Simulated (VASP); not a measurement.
# Si: relaxation of cell and atoms with LDA

Crystal: Si.

```
CELL_PARAMETERS angstrom
-3.32544 3.32544 1.92239
3.32544 -3.32544 1.92239
3.32544 3.32544 -1.92239
ATOMIC_POSITIONS crystal
Si 0.17880 0.17880 0.35760
Si 0.82120 0.82120 0.64240
Si 0.17880 0.82120 0.00000
Si 0.82120 0.17880 0.00000
```

* Program: VASP 6.6.1
* Task: relaxation of cell and atoms
* Functional: LDA
* Potentials or basis: VASP PAW LDA potentials, release 64 (Si)
* Cutoff: 600 eV
* k mesh: 10 × 10 × 10
* Occupations: gaussian, width 0.01 eV
* Spin: no spin polarisation
* Dipole correction: no
* Further INCAR settings: ALGO = Normal; EDIFF = 1e-07; IBRION = 2; EDIFFG = -0.005; NSW = 100; ISIF = 3

* Relaxed volume: 20.82 Å³/atom
* Relaxed cell: a = 5.046 Å, b = 5.046 Å, c = 5.046 Å, α = 98.22°, β = 98.22°, γ = 135.57°
* Space group after relaxing (to 0.1 Å): I4/mmm (No. 139)
* Energy gained by relaxing: 2.6 meV/atom
* Ionic steps: 7
* Pressure after relaxing: 0.0 GPa
* Band gap on the k mesh: 0.20 eV (least direct gap 0.28 eV)

Step by step:
```csv
step,energy change (eV),largest force (eV/Å),pressure (GPa),volume (Å³)
1,0.0000,0.0213,-1.80,85.04
2,-0.0057,0.0412,1.28,82.12
3,-0.0102,0.0158,0.00,83.27
4,-0.0102,0.0166,0.03,83.23
5,-0.0102,0.0086,0.04,83.23
6,-0.0102,0.0022,0.04,83.23
7,-0.0102,0.0004,-0.02,83.28
```

Final structure:
```
Si
1.0
    -3.30344    3.30344    1.90778
     3.30344   -3.30344    1.90778
     3.30344    3.30344   -1.90778
Si
4
Direct
  0.17879 0.17879 0.35758
  0.82121 0.82121 0.64242
  0.17879 0.82121 0.00000
  0.82121 0.17879 0.00000
```

Levels at points of the mesh, in eV from the valence-band top:
```tsv
k point	band 6	band 7	band 8	band 9	band 10	band 11
(0.00, 0.00, 0.00)	-1.50	-1.50	-0.57	1.37	1.56	1.56
(0.50, 0.00, 0.00)	-3.59	-2.43	-1.45	0.72	2.32	2.92
(0.50, 0.50, 0.00)	-2.03	-1.96	-1.64	1.55	1.84	1.87
(0.50, 0.50, 0.50)	-0.22	0.00	0.00	0.28	3.32	3.47
```

Wall time 7 min on 1 thread of Intel Xeon 8481C (shared host), peak memory 0.27 GiB.

A k mesh can miss the band edges.
